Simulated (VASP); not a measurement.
Crystal: Ge2As.

```xyz
3
Lattice="2.6853 1.5504 3.0464 -2.6853 1.5504 3.0464 0.0000 -3.1007 3.0464" Properties=species:S:1:pos:R:3 pbc="T T T"
Ge    0.0000    0.0000    1.1466
Ge    0.0000    0.0000    7.9926
As    0.0000    0.0000    4.5696
```

The cell was generated, and may not be a known phase.

- Program: VASP 6.6.1
- Task: relaxation of cell and atoms
- Functional: PBE
- Potentials or basis: VASP PAW PBE potentials, release 64 (Ge_d, As)
- Cutoff: 500 eV
- k mesh: 5 × 5 × 5
- Occupations: gaussian, width 0.2 eV
- Spin: no spin polarisation

At the start: pressure -5.5 GPa; volume 25.37 Å³/atom.

Q: Where does the relaxation end?

A: Over 17 steps the energy falls by 477.0 meV/atom and the volume is 19.48 Å³/atom (-23.2 %); space group R-3m (No. 166, to 0.1 Å) before and after.

Step by step:
| step | energy change (eV) | largest force (eV/Å) | pressure (GPa) | volume (Å³) |
| --- | --- | --- | --- | --- |
| 1 | 0.0000 | 3.0364 | -5.48 | 76.10 |
| 2 | -0.8733 | 0.0264 | -4.31 | 66.67 |
| 3 | -0.8773 | 0.0808 | -3.80 | 66.09 |
| 4 | -0.9939 | 0.3341 | 1.01 | 60.29 |
| 5 | -0.9976 | 0.4215 | 2.09 | 59.32 |
| 6 | -1.1214 | 1.0529 | 2.88 | 57.90 |
| 7 | -0.7209 | 2.4098 | 12.16 | 53.06 |
| 8 | -1.1762 | 1.5599 | 3.85 | 56.82 |
| 9 | -1.1828 | 1.8013 | 4.84 | 56.09 |
| 10 | -1.2269 | 1.6345 | 4.47 | 56.13 |
| 11 | -1.2397 | 1.3274 | 4.21 | 56.17 |
| 12 | -1.3154 | 0.9527 | 2.90 | 56.86 |
| 13 | -1.4180 | 0.3026 | -0.08 | 58.76 |
| 14 | -1.4260 | 0.1696 | -0.86 | 59.37 |
| 15 | -1.4265 | 0.1320 | -1.09 | 59.57 |
| 16 | -1.4290 | 0.1084 | -0.78 | 59.26 |
| 17 | -1.4310 | 0.0449 | 0.30 | 58.43 |

Final structure:
```cif
data_structure
_symmetry_space_group_name_H-M 'P 1'
_symmetry_Int_Tables_number 1
_cell_length_a 3.9513
_cell_length_b 3.9513
_cell_length_c 3.9513
_cell_angle_alpha 78.539
_cell_angle_beta 78.539
_cell_angle_gamma 78.539
_cell_volume 58.43
loop_
_atom_site_label
_atom_site_type_symbol
_atom_site_fract_x
_atom_site_fract_y
_atom_site_fract_z
_atom_site_occupancy
Ge1 Ge 0.16625 0.16625 0.16625 1
Ge2 Ge 0.83375 0.83375 0.83375 1
As1 As 0.50000 0.50000 0.50000 1
```

Caveat: the volume moved by over 15 % at a fixed basis, so the end points are rough; an odd number of electrons without spin polarisation forces a metal; a magnetic or distorted state may lie lower; the relaxation stopped at a loose force limit of 0.08 eV/Å, so its end isn't a converged minimum.

Cost: the PBE cell relaxation behind this (3 atoms in its input) took 2.9 min of wall time on one MPI rank of Intel Xeon 8481C. Command: `mpirun -np 1 vasp_std > vasp.out`. The host was shared with other jobs.
